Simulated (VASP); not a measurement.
V2I:

```xyz
3
Lattice="4.0914 0.0000 0.0000 -2.0457 3.5433 0.0000 0.0000 0.0000 4.4176" Properties=species:S:1:pos:R:3 pbc="T T T"
V     0.0000    2.3622    2.2088
V     2.0457    1.1811    2.2088
I     0.0000    0.0000    0.0000
```

| Property | Result |
| --- | --- |
| Program | VASP 6.6.1 |
| Task | relaxation of cell and atoms |
| Functional | r2SCAN |
| Potentials or basis | VASP PAW PBE potentials, release 64 (V_sv, I) |
| Cutoff | 600 eV |
| k mesh | 6 × 6 × 4 |
| Occupations | gaussian, width 0.1 eV |
| Spin | no spin polarisation |

At the start: pressure -6.1 GPa; volume 21.35 Å³/atom.

Task: How do energy, volume and symmetry change on relaxing?

Result: Over 14 steps the energy falls by 111.4 meV/atom and the volume is 17.56 Å³/atom (-17.7 %); space group P6/mmm (No. 191, to 0.1 Å) before and after.

The path:
```csv
step,energy change (eV),largest force (eV/Å),pressure (GPa),volume (Å³)
1,0.0000,0.0000,-6.07,64.04
2,-0.1355,0.0000,1.05,56.83
3,-0.1373,0.0000,0.17,57.50
4,-0.1652,0.0000,0.40,56.91
5,-0.2085,0.0000,0.78,55.62
6,-0.2875,0.0000,2.14,52.72
7,0.3996,0.0000,21.05,45.52
8,-0.3017,0.0000,2.48,52.17
9,-0.2288,0.0000,7.88,49.04
10,-0.3149,0.0000,3.58,51.08
11,-0.3287,0.0000,0.77,52.13
12,-0.3294,0.0000,1.18,51.94
13,-0.3329,0.0000,0.60,52.30
14,-0.3342,0.0000,0.06,52.69
```

Final structure:
```
V I
1.0
     4.22387    0.00000    0.00000
    -2.11194    3.65798    0.00000
     0.00000    0.00000    3.40992
V I
2 1
Direct
  0.33333 0.66667 0.50000
  0.66667 0.33333 0.50000
  0.00000 0.00000 0.00000
```

Caveat: the volume moved by over 15 % at a fixed basis, so the end points are rough; the PAW data sets were made with another functional, which shifts forces and pressure a little; an odd number of electrons without spin polarisation forces a metal; a magnetic or distorted state may lie lower; the run has no spin polarisation.

Time and hardware: the r2SCAN cell relaxation behind this (3 atoms in its input) took 30 min of wall time on one MPI rank of virtual AMD Turin. Launch command: `mpirun -np 1 vasp_std > vasp.out`. The host was shared, so the time is rough.
